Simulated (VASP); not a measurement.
Set up this calculation in VASP 6.6.1, as the native input.

```yaml
Task: single point
Functional: PBE
Potentials_or_basis: VASP PAW PBE potentials, release 64 (Zn, O)
Cutoff: 520 eV
k_mesh: 3 × 3 × 3
Occupations: gaussian, width 0.01 eV
Spin: no spin polarisation
Dipole_correction: no
Further_INCAR_settings: LREAL = Auto; ALGO = Normal; EDIFF = 1e-06; NBANDS = 186
```

The structure of ZnO lies in POSCAR:

```
ZnO
1.0
    4.9190860360     -2.8400356471      5.2932331946
    0.0000000000      5.6800712941      5.2932331946
   -4.9190860360     -2.8400356471      5.2932331946
Zn O
18 18
Direct
    0.6113125832      0.2779792499      0.6113125832
    0.2779792499      0.6113125832      0.6113125832
    0.9446459165      0.2779792499      0.2779792499
    0.2779792499      0.2779792499      0.9446459165
    0.6113125832      0.6113125832      0.2779792499
    0.9446459165      0.9446459165      0.6113125832
    0.2779792499      0.9446459165      0.2779792499
    0.9446459165      0.6113125832      0.9446459165
    0.6113125832      0.9446459165      0.9446459165
    0.2224236943      0.2224236943      0.5557570277
    0.8890903610      0.5557570277      0.5557570277
    0.5557570277      0.2224236943      0.2224236943
    0.8890903610      0.2224236943      0.8890903610
    0.2224236943      0.5557570277      0.2224236943
    0.5557570277      0.8890903610      0.5557570277
    0.8890903610      0.8890903610      0.2224236943
    0.5557570277      0.5557570277      0.8890903610
    0.2224236943      0.8890903610      0.8890903610
    0.7376796390      0.4043463057      0.7376796390
    0.4043463057      0.7376796390      0.7376796390
    0.0710129723      0.4043463057      0.4043463057
    0.4043463057      0.4043463057      0.0710129723
    0.7376796390      0.7376796390      0.4043463057
    0.0710129723      0.0710129723      0.7376796390
    0.4043463057      0.0710129723      0.4043463057
    0.0710129723      0.7376796390      0.0710129723
    0.7376796390      0.0710129723      0.0710129723
    0.3487907501      0.3487907501      0.6821240835
    0.0154574168      0.6821240835      0.6821240835
    0.6821240835      0.3487907501      0.3487907501
    0.0154574168      0.3487907501      0.0154574168
    0.3487907501      0.6821240835      0.3487907501
    0.6821240835      0.0154574168      0.6821240835
    0.0154574168      0.0154574168      0.3487907501
    0.6821240835      0.6821240835      0.0154574168
    0.3487907501      0.0154574168      0.0154574168
```

These files were run (other wordings do the same):

INCAR

```
SYSTEM = ZnO
PREC = Accurate ; ENCUT = 520
EDIFF = 1E-6 ; ISMEAR = 0
SIGMA = 0.01 ; LREAL = Auto
LASPH = .TRUE. ; NELM = 100
ALGO = Normal ; ISIF = 2
LWAVE = .FALSE. ; LCHARG = .FALSE.
GGA = PE ; NBANDS = 186
```

KPOINTS

```
regular mesh
0
G
  3 3 3
  0 0 0
```

Potentials or basis: VASP PAW PBE potentials, release 64 (Zn, O).

The run is started by

```sh
$ cat potpaw_PBE.64/Zn/POTCAR potpaw_PBE.64/O/POTCAR > POTCAR
$ mpirun -np 1 vasp_std > vasp.out
```

It gave:

```
Pressure               : 0.9 GPa
Band gap on the k mesh : 0.73 eV
```

It took 15 min on 1 thread of AMD EPYC 7R13 Processor (Zen 3) (shared host), peak memory 0.64 GiB.
